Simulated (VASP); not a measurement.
# SrCl2 (Fm-3m) in VASP: G0W0 quasiparticle levels with LDA

Aim: the G0W0 quasiparticle levels of SrCl2 with LDA.

Program: VASP 6.6.1. These are calculated values, not measurements. Logs are shortened: lines on timing, memory, paths and dates and some standing lists are left out, and cuts for length are marked.

## Step 1: The cell of the first run

Symmetry: Fm-3m, No. 225, cubic system. Conventional cell: a = 6.995 Å, b = 6.995 Å, c = 6.995 Å, α = 90.00°, β = 90.00°, γ = 90.00°. Sr (site symmetry m-3m) has 8 Cl at 3.03 Å within 4.0 Å. Within 4.0 Å of Cl (site symmetry -43m) lie 4 Sr at 3.03 Å and 6 Cl at 3.50 Å.

## Step 2: G0W0 quasiparticle levels, LDA

POSCAR reads:

```
SrCl2
1.0
    0.0000000000      3.4976509436      3.4976509436
    3.4976509436      0.0000000000      3.4976509436
    3.4976509436      3.4976509436      0.0000000000
Sr Cl
1 2
Direct
    0.0000000000      0.0000000000      0.0000000000
    0.2500000000      0.2500000000      0.2500000000
    0.7500000000      0.7500000000      0.7500000000
```

INCAR.step1 reads:

```
SYSTEM = SrCl2
  PREC = Accurate
  ENCUT = 500
  EDIFF = 1E-8
  ISMEAR = 0
  SIGMA = 0.01
  LREAL = .FALSE.
  LASPH = .TRUE.
  NELM = 60
  ALGO = Normal
  LWAVE = .TRUE.
  LCHARG = .FALSE.
  GGA = CA
```

INCAR.step2 reads:

```
SYSTEM = SrCl2
  PREC = Accurate
  ENCUT = 500
  EDIFF = 1E-8
  ISMEAR = 0
  SIGMA = 0.01
  LREAL = .FALSE.
  LASPH = .TRUE.
  NELM = 1
  ALGO = Exact
  LWAVE = .TRUE.
  LCHARG = .FALSE.
  GGA = CA
  NBANDS = 333
  LOPTICS = .TRUE.
  ISTART = 1
```

INCAR.step3 reads:

```
SYSTEM = SrCl2
  PREC = Accurate
  ENCUT = 500
  EDIFF = 1E-8
  ISMEAR = 0
  SIGMA = 0.01
  LREAL = .FALSE.
  LASPH = .TRUE.
  ALGO = EVGW0
  LWAVE = .FALSE.
  LCHARG = .FALSE.
  GGA = CA
  NELMGW = 1
  NBANDS = 333
  ENCUTGW = 140.0
  NOMEGA = 96
  PRECFOCK = Fast
  ISTART = 1
  NBANDSGW = 20
  OMEGAMAX = 20
```

KPOINTS reads:

```
regular mesh
0
G
  4 4 4
  0 0 0
```

Potentials or basis: VASP PAW LDA potentials, release 64 (Sr_sv_GW, Cl_GW).

Launch:

```console
cat potpaw_LDA.64/Sr_sv_GW/POTCAR potpaw_LDA.64/Cl_GW/POTCAR > POTCAR
cp INCAR.step1 INCAR
mpirun -np 1 vasp_std > vasp.out
cp INCAR.step2 INCAR
mpirun -np 1 vasp_std > vasp.out
cp INCAR.step3 INCAR
mpirun -np 1 vasp_std > vasp.out
```

OUTCAR:

```text
SYSTEM = SrCl2
   PREC = Accurate
   ENCUT = 500
   EDIFF = 1E-8
   ISMEAR = 0
   LREAL = .FALSE.
   LASPH = .TRUE.
   GGA = CA
   NELMGW = 1
   ENCUTGW = 140.0
   PRECFOCK = Fast
   ISTART = 1

 ion  position               nearest neighbor table
   1  0.000  0.000  0.000-
   2  0.250  0.250  0.250-
   3  0.750  0.750  0.750-

  LATTYP: Found a face centered cubic cell.
 ALAT       =     6.9953018872

  Lattice vectors:

 A1 = (   0.0000000000,   3.4976509436,   3.4976509436)
 A2 = (   3.4976509436,   0.0000000000,   3.4976509436)
 A3 = (   3.4976509436,   3.4976509436,   0.0000000000)

Analysis of symmetry for initial positions (statically):
=====================================================================
 Subroutine PRICEL returns:
 Original cell was already a primitive cell.

 Routine SETGRP: Setting up the symmetry group for a
 face centered cubic supercell.

 Subroutine GETGRP returns: Found 48 space group operations
 (whereof 48 operations were pure point group operations)
 out of a pool of 48 trial point group operations.

The static configuration has the point symmetry O_h .

Analysis of symmetry for dynamics (positions and initial velocities):
=====================================================================
 Subroutine PRICEL returns:
 Original cell was already a primitive cell.

 Routine SETGRP: Setting up the symmetry group for a
 face centered cubic supercell.

 Subroutine GETGRP returns: Found 48 space group operations
 (whereof 48 operations were pure point group operations)
 out of a pool of 48 trial point group operations.

The dynamic configuration has the point symmetry O_h .

 Subroutine INISYM returns: Found 48 space group operations
 (whereof 48 operations are pure point group operations),
 and found     1 'primitive' translations

----------------------------------------------------------------------------------------

                                     Primitive cell

  volume of cell :      85.5775

  direct lattice vectors                    reciprocal lattice vectors
     0.000000000  3.497650944  3.497650944    -0.142953087  0.142953087  0.142953087
     3.497650944  0.000000000  3.497650944     0.142953087 -0.142953087  0.142953087
     3.497650944  3.497650944  0.000000000     0.142953087  0.142953087 -0.142953087

  length of vectors
     4.946425401  4.946425401  4.946425401     0.247602010  0.247602010  0.247602010

  position of ions in fractional coordinates (direct lattice)
     0.000000000  0.000000000  0.000000000
     0.250000000  0.250000000  0.250000000
     0.750000000  0.750000000  0.750000000

  ion indices of the primitive-cell ions
   primitive index   ion index
                 1           1
                 2           2
                 3           3

----------------------------------------------------------------------------------------

 KPOINTS: regular mesh

Automatic generation of k-mesh.
 Grid dimensions read from file:
 generate k-points for:    4    4    4

 Generating k-lattice:

  Cartesian coordinates                     Fractional coordinates (reciprocal lattice)
    -0.035738272  0.035738272  0.035738272     0.250000000  0.000000000  0.000000000
     0.035738272 -0.035738272  0.035738272     0.000000000  0.250000000  0.000000000
     0.035738272  0.035738272 -0.035738272     0.000000000  0.000000000  0.250000000

  Length of vectors
     0.061900502  0.061900502  0.061900502

  Shift w.r.t. Gamma in fractional coordinates (k-lattice)
     0.000000000  0.000000000  0.000000000

 Subroutine IBZKPT returns following result:
 ===========================================

 Found      8 irreducible k-points:

 Following reciprocal coordinates:
            Coordinates               Weight
  0.000000  0.000000  0.000000      1.000000
  0.250000  0.000000  0.000000      8.000000
  0.500000  0.000000  0.000000      4.000000
  0.250000  0.250000  0.000000      6.000000
  0.500000  0.250000  0.000000     24.000000
 -0.250000  0.250000  0.000000     12.000000
  0.500000  0.500000  0.000000      3.000000
 -0.250000  0.500000  0.250000      6.000000
   k-points           NKPTS =      8   k-points in BZ     NKDIM =     64   number of bands    NBANDS=    333
   number of dos      NEDOS =    301   number of ions     NIONS =      3
   total plane-waves  NPLWV =  46656
   dimension x,y,z NGX =    36 NGY =   36 NGZ =   36
   dimension x,y,z NGXF=    72 NGYF=   72 NGZF=   72
   ions per type =               1   2
   NGX,Y,Z   is equivalent  to a cutoff of  12.10, 12.10, 12.10 a.u.
   NGXF,Y,Z  is equivalent  to a cutoff of  24.20, 24.20, 24.20 a.u.
 SYSTEM =  SrCl2
   PREC   = accura    normal or accurate (medium, high low for compatibility)
   ISTART =      1    job   : 0-new  1-cont  2-samecut
   ICHARG =      0    charge: 1-file 2-atom 10-const
   ISPIN  =      1    spin polarized calculation?
   LNONCOLLINEAR =      F non collinear calculations
   LSORBIT =      F    spin-orbit coupling
   LASPH  =      T    aspherical Exc in radial PAW
   ENCUT  =  500.0 eV  36.75 Ry    6.06 a.u.   9.02  9.02  9.02*2*pi/ulx,y,z
   NELM   =     60;   NELMIN=  2; NELMDL=  0     # of ELM steps
   EDIFF  = 0.1E-07   stopping-criterion for ELM
   LREAL  =      F    real-space projection
   EDIFFG = 0.1E-06   stopping-criterion for IOM
   NSW    =      0    number of steps for IOM
   IBRION =     -1    ionic relax: 0-MD 1-quasi-New 2-CG
   NFREE  =      0    steps in history (QN), initial steepest desc. (CG)
   ISIF   =      0    stress and relaxation
   ISYM   =      3    0-nonsym 1-usesym 2-fastsym
   POTIM  = 0.5000    time-step for ionic-motion
   TEBEG  =    0.0;   TEEND  =   0.0 temperature during run
   PSTRESS=    0.0 pullay stress
   NELECT =      24.0000    total number of electrons
   NUPDOWN=      -1.0000    fix difference up-down
   EMIN   =  10.00;   EMAX   =-10.00  energy-range for DOS
   EFERMI =   0.00;   METHOD = LEGACY
   ISMEAR =     0;   SIGMA  =   0.01  broadening in eV -4-tet -1-fermi 0-gaus
   EFERMI_NEDOS =   21; number of points for ismear=-14 and -15
   IALGO  =     38    algorithm
   IMIX   =      4    mixing-type and parameters
     AMIX     =   0.40;   BMIX     =  1.00
     AMIX_MAG =   1.60;   BMIX_MAG =  1.00
  volume/ion in A,a.u.               =      28.53       192.50
  Fermi-wavevector in a.u.,A,eV,Ry     =   1.071582  2.024997 15.623409  1.148288
  Thomas-Fermi vector in A             =   2.207327
   LORBIT       =      0    0 simple, 1 ext, 2 COOP (PROOUT), +10 PAW based schemes
   GGA     = CA    functional components
   LHFCALC =     T    Hartree Fock is set to
   PRECFOCK=fast      Normal, Fast or Accurate (Low or Medium for compatibility)
   ENCUT4O =  -1.0   cutoff for four orbital integrals eV
   NKREDX  =     1    reduce k-point grid by
   NKREDY  =     1    reduce k-point grid by
   NKREDZ  =     1    reduce k-point grid by
   AEXX    =    1.0000 exact exchange contribution
   HFSCREEN=    0.0000 screening length (either q_TF or 0.3 A-1)
   HFSCREENC=   0.0000 screening length for correlation (either q_TF or 0.3 A-1)
   ENCUTFOCK=  -1.0 apply spherical cutoff to Coloumb kernel
   IVDW    =     0    specifies the selected vdW correction
   LEPSILON=     F    determine dielectric tensor
   LRPA    =     F    only Hartree local field effects (RPA)
   LRPAFORCE           =     F    calculate RPA forces
   ENCUTGW             = 140.0    cutoff for response function in eV
   ENCUTGWSOFT         = 112.0    soft cutoff for Coulomb kernel in GW response function in eV
   ENCUTLF             =  -1.0    cutoff for local field effects
   NELMGW              =     1    number of iterations in solving QP/BSE equation
   NELMHF              =     1    number of iterations in the inner HF iteration
   NKREDLFX            =     1    NKREDLFY  =   1   NKREDLFZ  =   1
 non-spin polarized calculation
 Gauss-broadening in eV      SIGMA  =   0.01
  energy-cutoff  :      500.00
  volume of cell :       85.58
 maximum number of plane-waves:      2200
  NGX = 20; NGY = 20; NGZ = 20
   NGX = 17   NGY = 17   NGZ = 17
 maximum number of plane-waves:       332

 QP shifts <psi_nk| G(iteration)W_0 |psi_nk>: iteration 1
 for sc-GW calculations column KS-energies equals QP-energies in previous step
 and V_xc(KS)=  KS-energies - (<T + V_ion + V_H > + <T+V_H+V_ion>^1  + <V_x>^1)

 k-point   1 :       0.0000    0.0000    0.0000
  band No.  KS-energies  QP-energies   sigma(KS)   V_xc(KS)     V^pw_x(r,r')   Z            occupation Imag(sigma)

      1     -32.3759     -33.8280     -19.8183     -17.4298     -28.9140       0.6080       2.0000       0.4892
      2     -14.4715     -16.8410     -19.6069     -16.6043     -22.9357       0.7892       2.0000       0.1083
      3     -14.4715     -16.8410     -19.6069     -16.6043     -22.9357       0.7892       2.0000       0.1083
      4     -14.4715     -16.8410     -19.6069     -16.6043     -22.9357       0.7892       2.0000       0.1083
      5     -12.9186     -14.0203     -16.5321     -14.8451     -24.1376       0.6530       2.0000       1.0517
      6     -12.0538     -13.1558     -17.2690     -15.5585     -24.6034       0.6443       2.0000       0.8626
[... 12 lines left out ...]
     19       9.4467      11.3273     -11.0922     -13.4505      -6.7711       0.7974       0.0000      -0.0714
     20       9.4467      11.3273     -11.0922     -13.4505      -6.7711       0.7974       0.0000      -0.0714

 k-point   2 :       0.2500    0.0000    0.0000
  band No.  KS-energies  QP-energies   sigma(KS)   V_xc(KS)     V^pw_x(r,r')   Z            occupation Imag(sigma)

      1     -32.3743     -33.8239     -19.8153     -17.4321     -28.9149       0.6083       2.0000       0.4878
      2     -14.6385     -16.8484     -19.1579     -16.2861     -22.9883       0.7695       2.0000       0.2247
      3     -14.4787     -16.8544     -19.5990     -16.5931     -22.9337       0.7904       2.0000       0.1141
      4     -14.4787     -16.8544     -19.5990     -16.5931     -22.9337       0.7904       2.0000       0.1141
      5     -12.6354     -13.8298     -16.9978     -15.2200     -24.1856       0.6718       2.0000       0.9447
      6     -12.1538     -13.2808     -17.2479     -15.5137     -24.5178       0.6499       2.0000       0.8701
[... 12 lines left out ...]
     19       9.5858      11.0912      -9.4050     -11.2806      -5.2999       0.8026       0.0000      -0.0702
     20      10.2362      11.6751      -8.7677     -10.5416      -4.7499       0.8111       0.0000      -0.0683
[... 102 lines left out ...]
      3     -14.5061     -16.8870     -19.5638     -16.5481     -22.9214       0.7895       2.0000       0.1324
      4     -14.5061     -16.8870     -19.5638     -16.5481     -22.9214       0.7895       2.0000       0.1324
      5     -12.3602     -13.4503     -16.9875     -15.3050     -24.4388       0.6479       2.0000       0.9244
      6     -12.1407     -13.4460     -17.7334     -15.8389     -24.3217       0.6890       2.0000       0.7952
[... 12 lines left out ...]
     19       9.7789      11.2003      -9.4319     -11.2123      -5.2689       0.7984       0.0000      -0.0728
     20      10.1667      11.4995      -8.0277      -9.6346      -4.2832       0.8294       0.0000      -0.0547

 k-point   8 :      -0.2500    0.5000    0.2500
  band No.  KS-energies  QP-energies   sigma(KS)   V_xc(KS)     V^pw_x(r,r')   Z            occupation Imag(sigma)

      1     -32.3716     -33.8229     -19.8103     -17.4357     -28.9164       0.6112       2.0000       0.4852
      2     -14.6755     -16.8745     -19.1118     -16.2508     -22.9925       0.7686       2.0000       0.2349
      3     -14.6755     -16.8745     -19.1118     -16.2508     -22.9925       0.7686       2.0000       0.2349
      4     -14.5065     -16.8857     -19.5624     -16.5468     -22.9202       0.7890       2.0000       0.1327
      5     -12.2410     -13.4500     -17.4193     -15.6103     -24.3704       0.6683       2.0000       0.8484
      6     -12.2410     -13.4500     -17.4193     -15.6103     -24.3704       0.6683       2.0000       0.8484
[... 12 lines left out ...]
     19      10.5761      11.8610      -7.5374      -9.1389      -3.4893       0.8023       0.0000      -0.0816
     20      10.8801      12.2888      -8.8295     -10.5887      -4.6662       0.8007       0.0000      -0.0774
```

Run time: 26 min. Hardware: 1 thread of Intel Xeon Platinum 8259CL at 2.50GHz (Skylake/Cascade Lake), shared host; peak memory 1.3 GiB.

Results:

```yaml
Quasiparticle_gap: 7.35 eV
Least_direct_quasiparticle_gap: 7.73 eV
Band_gap_of_the_starting_levels_on_the_mesh: 4.86 eV
Least_direct_gap_of_the_starting_levels_on_the_mesh: 5.16 eV
```

Caveat: the k points lie up to 0.39 Å⁻¹ apart; bands, screening cutoff and mesh are small and nothing is extrapolated, so the quasiparticle values aren't converged.
